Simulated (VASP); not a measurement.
# RuCl2 (R-3m) in VASP: single point with r2SCAN

Aim: the single point of RuCl2 with r2SCAN.

All numbers are computed with VASP 6.6.1; they aren't measurements. Logs are shortened: lines on timing, memory, paths and dates and some standing lists are left out, and cuts for length are marked.

## 1. The cell of the first run

The structure is trigonal, space group R-3m (No. 166). The conventional cell has a = 3.571 Å, b = 3.571 Å, c = 17.271 Å, α = 90.00°, β = 90.00°, γ = 120.00°. Ru (site symmetry -3m) has 6 Cl at 2.41 Å within 3.2 Å. Within 3.3 Å of Cl (site symmetry 3m) lie 3 Ru at 2.41 Å and 3 Cl at 3.24 Å.

## 2. Single point, r2SCAN

Input file POSCAR:

```
RuCl2
1.0
    3.5708540700      0.0000000000      0.0000000000
   -1.7854270350      3.0924503378     -0.0000000869
   -1.7854270350      1.0308169410      5.7570497818
Ru Cl
1 2
Direct
    0.0000000000      0.0000000000      0.0000000000
    0.2610740299      0.7389259701      0.7832220898
    0.7389259701      0.2610740299      0.2167779102
```

Input file INCAR.step1:

```
SYSTEM = RuCl2
PREC = Accurate
ENCUT = 550
ISMEAR = -1
SIGMA = 0.1
LREAL = .False.
LASPH = .True.
NELM = 120
NBANDS = 21
GGA = PE
ALGO = Normal
EDIFF = 1E-5
LWAVE = .True.
LCHARG = .False.
GGA_COMPAT = .False.
```

Input file INCAR.step2:

```
SYSTEM = RuCl2
PREC = Accurate
ENCUT = 550
EDIFF = 1E-6
ISMEAR = -1
SIGMA = 0.1
LREAL = .False.
LASPH = .True.
NELM = 120
ALGO = Normal
ISIF = 2
LWAVE = .False.
LCHARG = .True.
METAGGA = R2SCAN
LMIXTAU = .True.
LELF = .True.
LVHAR = .True.
NBANDS = 21
ISTART = 1
GGA_COMPAT = .False.
```

Input file KPOINTS:

```
Automatic mesh
0
Gamma
  8 8 8
  0 0 0
```

Potentials or basis: VASP PAW PBE potentials, release 64 (Ru_pv, Cl).

Started as:

```console
$ cat potpaw_PBE.64/Ru_pv/POTCAR potpaw_PBE.64/Cl/POTCAR > POTCAR
$ cp INCAR.step1 INCAR
$ mpirun -np 1 vasp_std > vasp.out
$ cp INCAR.step2 INCAR
$ mpirun -np 1 vasp_std > vasp.out
```

OUTCAR:

```text
SYSTEM = RuCl2
   PREC = Accurate
   ENCUT = 550
   EDIFF = 1E-6
   ISMEAR = -1
   LREAL = .False.
   LASPH = .True.
   NELM = 120
   ISIF = 2
   METAGGA = R2SCAN
   ISTART = 1

 ion  position               nearest neighbor table
   1  0.000  0.000  0.000-   2 2.41   3 2.41   3 2.41   2 2.41   3 2.41   2 2.41
   2  0.261  0.739  0.783-   1 2.41   1 2.41   1 2.41
   3  0.739  0.261  0.217-   1 2.41   1 2.41   1 2.41

  LATTYP: Found a trigonal (rhomboedric) cell.
 ALAT       =     6.1150597261
 COS(alpha) =     0.8295045465

  Lattice vectors:

 A1 = (   0.0000000000,  -2.0616333968,   5.7570498687)
 A2 = (   1.7854270350,   1.0308169410,   5.7570497818)
 A3 = (  -1.7854270350,   1.0308169410,   5.7570497818)

Analysis of symmetry for initial positions (statically):
=====================================================================
 Subroutine PRICEL returns:
 Original cell was already a primitive cell.

 Routine SETGRP: Setting up the symmetry group for a
 trigonal (rhombohedral) supercell.

 Subroutine GETGRP returns: Found 12 space group operations
 (whereof 12 operations were pure point group operations)
 out of a pool of 12 trial point group operations.

The static configuration has the point symmetry D_3d.

Analysis of symmetry for dynamics (positions and initial velocities):
=====================================================================
 Subroutine PRICEL returns:
 Original cell was already a primitive cell.

 Routine SETGRP: Setting up the symmetry group for a
 trigonal (rhombohedral) supercell.

 Subroutine GETGRP returns: Found 12 space group operations
 (whereof 12 operations were pure point group operations)
 out of a pool of 12 trial point group operations.

The dynamic configuration has the point symmetry D_3d.

 Subroutine INISYM returns: Found 12 space group operations
 (whereof 12 operations are pure point group operations),
 and found     1 'primitive' translations

----------------------------------------------------------------------------------------

                                     Primitive cell

  volume of cell :      63.5733

  direct lattice vectors                    reciprocal lattice vectors
     3.570854070  0.000000000  0.000000000     0.280045048  0.161684086  0.057900021
    -1.785427035  3.092450338 -0.000000087     0.000000000  0.323368166 -0.057900035
    -1.785427035  1.030816941  5.757049782     0.000000000  0.000000005  0.173700078

  length of vectors
     3.570854070  3.570854070  6.115059726     0.328510860  0.328510860  0.173700078

  position of ions in fractional coordinates (direct lattice)
     0.000000000  0.000000000  0.000000000
     0.261074030  0.738925970  0.783222090
     0.738925970  0.261074030  0.216777910

  ion indices of the primitive-cell ions
   primitive index   ion index
                 1           1
                 2           2
                 3           3

----------------------------------------------------------------------------------------

 KPOINTS: Automatic mesh

Automatic generation of k-mesh.
 Grid dimensions read from file:
 generate k-points for:    8    8    8

 Generating k-lattice:

  Cartesian coordinates                     Fractional coordinates (reciprocal lattice)
     0.035005631  0.020210511  0.007237503     0.125000000  0.000000000  0.000000000
     0.000000000  0.040421021 -0.007237504     0.000000000  0.125000000  0.000000000
     0.000000000  0.000000001  0.021712510     0.000000000  0.000000000  0.125000000

  Length of vectors
     0.041063857  0.041063857  0.021712510

  Shift w.r.t. Gamma in fractional coordinates (k-lattice)
     0.000000000  0.000000000  0.000000000

 Subroutine IBZKPT returns following result:
 ===========================================

 Found     65 irreducible k-points:

 Following reciprocal coordinates:
            Coordinates               Weight
  0.000000  0.000000  0.000000      1.000000
  0.125000 -0.000000  0.000000      6.000000
  0.250000 -0.000000  0.000000      6.000000
  0.375000 -0.000000  0.000000      6.000000
  0.500000 -0.000000  0.000000      3.000000
  0.125000  0.125000  0.000000      6.000000
[... 16 lines left out ...]
  0.125000 -0.000000  0.125000      6.000000
  0.250000 -0.000000  0.125000      6.000000
 [... further k-points ...]
   k-points           NKPTS =     65   k-points in BZ     NKDIM =     65   number of bands    NBANDS=     21
   number of dos      NEDOS =    301   number of ions     NIONS =      3
   total plane-waves  NPLWV =  37632
   dimension x,y,z NGX =    28 NGY =   28 NGZ =   48
   dimension x,y,z NGXF=    56 NGYF=   56 NGZF=   96
   ions per type =               1   2
   NGX,Y,Z   is equivalent  to a cutoff of  13.04, 13.04, 13.05 a.u.
   NGXF,Y,Z  is equivalent  to a cutoff of  26.07, 26.07, 26.10 a.u.
 SYSTEM =  RuCl2
   PREC   = accura    normal or accurate (medium, high low for compatibility)
   ISTART =      1    job   : 0-new  1-cont  2-samecut
   ICHARG =      0    charge: 1-file 2-atom 10-const
   ISPIN  =      1    spin polarized calculation?
   LNONCOLLINEAR =      F non collinear calculations
   LSORBIT =      F    spin-orbit coupling
   LASPH  =      T    aspherical Exc in radial PAW
   ENCUT  =  550.0 eV  40.42 Ry    6.36 a.u.   6.83  6.83 11.69*2*pi/ulx,y,z
   NELM   =    120;   NELMIN=  2; NELMDL=  0     # of ELM steps
   EDIFF  = 0.1E-05   stopping-criterion for ELM
   LREAL  =      F    real-space projection
   EDIFFG = 0.1E-04   stopping-criterion for IOM
   NSW    =      0    number of steps for IOM
   IBRION =     -1    ionic relax: 0-MD 1-quasi-New 2-CG
   NFREE  =      0    steps in history (QN), initial steepest desc. (CG)
   ISIF   =      2    stress and relaxation
   ISYM   =      2    0-nonsym 1-usesym 2-fastsym
   POTIM  = 0.5000    time-step for ionic-motion
   TEBEG  =    0.0;   TEEND  =   0.0 temperature during run
   PSTRESS=    0.0 pullay stress
   NELECT =      28.0000    total number of electrons
   NUPDOWN=      -1.0000    fix difference up-down
   EMIN   =  10.00;   EMAX   =-10.00  energy-range for DOS
   EFERMI =   0.00;   METHOD = LEGACY
   ISMEAR =    -1;   SIGMA  =   0.10  broadening in eV -4-tet -1-fermi 0-gaus
   EFERMI_NEDOS =   21; number of points for ismear=-14 and -15
   IALGO  =     38    algorithm
   IMIX   =      4    mixing-type and parameters
     AMIX     =   0.40;   BMIX     =  1.00
     AMIX_MAG =   1.60;   BMIX_MAG =  1.00
  volume/ion in A,a.u.               =      21.19       143.00
  Fermi-wavevector in a.u.,A,eV,Ry     =   1.245573  2.353792 21.108792  1.551452
  Thomas-Fermi vector in A             =   2.379789
   LORBIT       =      0    0 simple, 1 ext, 2 COOP (PROOUT), +10 PAW based schemes
   METAGGA = R2SCAN    functional components
   LHFCALC =     F    Hartree Fock is set to
   AEXX    =    0.0000 exact exchange contribution
   IVDW    =     0    specifies the selected vdW correction
   LEPSILON=     F    determine dielectric tensor
   LRPA    =     F    only Hartree local field effects (RPA)
 non-spin polarized calculation
  energy-cutoff  :      550.00
  volume of cell :       63.57
 maximum number of plane-waves:      1882
   NGX = 13   NGY = 13   NGZ = 23

 number of electron      28.0000008 magnetization

 Free energy of the ion-electron system (eV)
  ---------------------------------------------------
  ext. energy  EPLUGINS =         0.00000000
  ---------------------------------------------------
  free energy    TOTEN  =       -39.13494561 eV

  energy without entropy =      -39.13461362  energy(sigma->0) =      -39.13477962

 E-fermi :   5.3180     XC(G=0): -10.1538

 val. band max:        4.5177065586   @ k =   0.2500  -0.0000   0.2500
 cond. band min:       6.0066274436   @ k =   0.2500  -0.0000   0.2500
 fundamental gap:      1.4889208851
 Fermi energy:         5.3179931234

 k-point     1 :       0.0000    0.0000    0.0000
  band No.  band energies     occupation
      1     -38.7619      2.00000
      2     -38.7619      2.00000
      3     -38.6861      2.00000
      4     -13.5082      2.00000
      5     -12.3339      2.00000
      6      -2.3507      2.00000
[... 13 lines left out ...]
     20      13.8595      0.00000
     21      15.0063      0.00000

 k-point     2 :       0.1250   -0.0000    0.0000
  band No.  band energies     occupation
      1     -38.7698      2.00000
      2     -38.7637      2.00000
      3     -38.6847      2.00000
      4     -13.3934      2.00000
      5     -12.3543      2.00000
      6      -2.1805      2.00000
[... 13 lines left out ...]
     20      14.3753      0.00000
     21      14.8653      0.00000

 k-point     3 :       0.2500   -0.0000    0.0000
  band No.  band energies     occupation
      1     -38.7890      2.00000
      2     -38.7682      2.00000
      3     -38.6813      2.00000
      4     -13.1009      2.00000
      5     -12.4038      2.00000
      6      -1.9029      2.00000
[... 13 lines left out ...]
     20      14.2814      0.00000
     21      15.2202      0.00000

 k-point     4 :       0.3750   -0.0000    0.0000
  band No.  band energies     occupation
      1     -38.8081      2.00000
      2     -38.7726      2.00000
      3     -38.6779      2.00000
      4     -12.7825      2.00000
      5     -12.4537      2.00000
      6      -2.2394      2.00000
[... 13 lines left out ...]
     20      14.1754      0.00000
     21      14.8826      0.00000

 k-point     5 :       0.5000   -0.0000    0.0000
  band No.  band energies     occupation
      1     -38.8160      2.00000
      2     -38.7744      2.00000
      3     -38.6764      2.00000
      4     -12.6411      2.00000
      5     -12.4749      2.00000
      6      -2.5458      2.00000
[... 13 lines left out ...]
     20      14.2264      0.00000
     21      15.0590      0.00000
[... 382 lines left out ...]
     20      14.2468      0.00000
     21      14.4732      0.00000

 k-point    22 :       0.0000    0.0000    0.1250
  band No.  band energies     occupation
      1     -38.7619      2.00000
      2     -38.7619      2.00000
      3     -38.6862      2.00000
      4     -13.4952      2.00000
      5     -12.3530      2.00000
      6      -2.2763      2.00000
[... 13 lines left out ...]
     20      13.9053      0.00000
     21      14.6132      0.00000

 k-point    23 :       0.1250   -0.0000    0.1250
  band No.  band energies     occupation
      1     -38.7698      2.00000
      2     -38.7637      2.00000
      3     -38.6847      2.00000
      4     -13.3735      2.00000
      5     -12.3818      2.00000
      6      -2.0923      2.00000
[... 13 lines left out ...]
     20      14.3283      0.00000
     21      14.3917      0.00000

 k-point    24 :       0.2500   -0.0000    0.1250
  band No.  band energies     occupation
      1     -38.7890      2.00000
      2     -38.7682      2.00000
      3     -38.6813      2.00000
      4     -13.0796      2.00000
      5     -12.4293      2.00000
      6      -1.9782      2.00000
[... 13 lines left out ...]
     20      13.8821      0.00000
     21      15.3384      0.00000

 [... further k-points ...]
[... 5 lines left out ...]
  --------------------------------------------------------------------------------------
  -------------------------------------------------------------------------------------
  Total        0.0621840      0.0621840      0.0378041     -0.0000000     -0.0000000      0.0000000
  in kB        1.5671632      1.5671632      0.9527414     -0.0000000     -0.0000000      0.0000000
  external PRESSURE =       1.3623559 kB  Pullay stress =       0.0000000 kB

 VOLUME and BASIS-vectors are now :
 -----------------------------------------------------------------------------
  energy-cutoff  :      550.00
  volume of cell :       63.57
      direct lattice vectors                 reciprocal lattice vectors
     3.570854070  0.000000000  0.000000000     0.280045048  0.161684086  0.057900021
    -1.785427035  3.092450338 -0.000000087     0.000000000  0.323368166 -0.057900035
    -1.785427035  1.030816941  5.757049782     0.000000000  0.000000005  0.173700078

 POSITION                                       TOTAL-FORCE (eV/Angst)
 -----------------------------------------------------------------------------------
      0.00000      0.00000      0.00000        -0.000000     -0.000000      0.000000
     -1.78543      3.09245      4.50905        -0.000000     -0.000000     -0.030360
      1.78543      1.03082      1.24800         0.000000      0.000000      0.030360
 -----------------------------------------------------------------------------------
    total drift:                               -0.000000     -0.000000      0.000000

  FREE ENERGIE OF THE ION-ELECTRON SYSTEM (eV)
  ---------------------------------------------------
  free  energy   TOTEN  =       -39.1349456147 eV

  energy  without entropy=      -39.1346136213  energy(sigma->0) =      -39.13477962
```

Run time: 5.2 min. Hardware: 1 thread of Intel Xeon (Emerald Rapids), shared host; peak memory 0.25 GiB.

Results:

```
Free energy            : -39.1349 eV
Pressure               : 0.1 GPa
Largest force          : 0.030 eV/Å
Band gap on the k mesh : 1.49 eV
```

Forces on the atoms (eV/Å):
```
Ru   0.000  0.000  0.000
Cl   0.000  0.000 -0.030
Cl   0.000  0.000  0.030
```

Levels at points of the mesh, in eV from the valence-band top:
```tsv
k point	band 12	band 13	band 14	band 15	band 16	band 17
(0.00, 0.00, 0.00)	-1.25	-1.25	-0.18	2.18	2.18	4.50
(0.50, 0.00, 0.00)	-1.10	-0.43	-0.28	2.17	2.34	6.81
(0.50, 0.50, 0.00)	-1.30	-0.43	-0.27	2.30	2.52	5.75
(0.00, 0.00, 0.50)	-1.24	-1.24	-0.15	2.22	2.22	5.81
```

Caveat: the PAW data sets were made with another functional, which shifts forces and pressure a little.
